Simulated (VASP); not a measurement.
Write the native input for VASP 6.6.1 that does the following.

- Task: single point
- Functional: PBEsol
- Dispersion: D4
- Potentials or basis: VASP PAW PBE potentials, release 64 (O, Hf_pv, C)
- Cutoff: 520 eV
- k mesh: 12 × 12 × 1
- Occupations: gaussian, width 0.04 eV
- Spin: no spin polarisation
- Dipole correction: yes
- Further INCAR settings: ALGO = Normal; EDIFF = 1e-06; NBANDS = 26; NELMDL = -8

The structure of Hf2CO2 lies in POSCAR:

```
Hf2CO2
1.0
    3.2110325081      0.0000000000      0.0000000000
   -1.6055162540      2.7808357244      0.0000000000
    0.0000000000      0.0000000000     25.9800000000
O Hf C
2 2 1
Direct
    0.3333333333      0.6666666667      0.5302745711
    0.0000000000      0.0000000000      0.7080888755
    0.0000000000      0.0000000000      0.5663820605
    0.3333333333      0.6666666667      0.6718128919
    0.6666666667      0.3333333333      0.6190851601
```

One way to write it, as run:

INCAR

```
SYSTEM = Hf2CO2
  ALGO = Normal
  DIPOL = 0.5 0.5 0.619
  EDIFF = 1E-6
  ENCUT = 520
  GGA = PS
  GGA_COMPAT = .FALSE.
  IDIPOL = 3
  ISIF = 2
  ISMEAR = 0
  IVDW = 13
  LASPH = .TRUE.
  LCHARG = .FALSE.
  LDIPOL = .TRUE.
  LREAL = .FALSE.
  LWAVE = .FALSE.
  NBANDS = 26
  NELM = 120
  NELMDL = -8
  PREC = Accurate
  SIGMA = 0.04
```

KPOINTS

```
k-points
0
G
  12 12 1
  0 0 0
```

Potentials or basis: VASP PAW PBE potentials, release 64 (O, Hf_pv, C).

Run with:

```bash
$ cat potpaw_PBE.64/O/POTCAR potpaw_PBE.64/Hf_pv/POTCAR potpaw_PBE.64/C/POTCAR > POTCAR
$ mpirun -np 1 vasp_std > vasp.out
```

Results of the run:

```json
{
  "Largest force": "0.181 eV/Å",
  "Band gap on the k mesh": "0.89 eV (least direct gap 2.00 eV)",
  "Dispersion energy per atom": "-0.081 eV"
}
```

Caveat: the PAW data sets were made with another functional, which shifts forces and pressure a little; spin-orbit coupling is left out, which moves the levels of the heavy elements.

Wall time 4.6 min on 1 thread of Intel Xeon 8481C (shared host), peak memory 0.39 GiB.
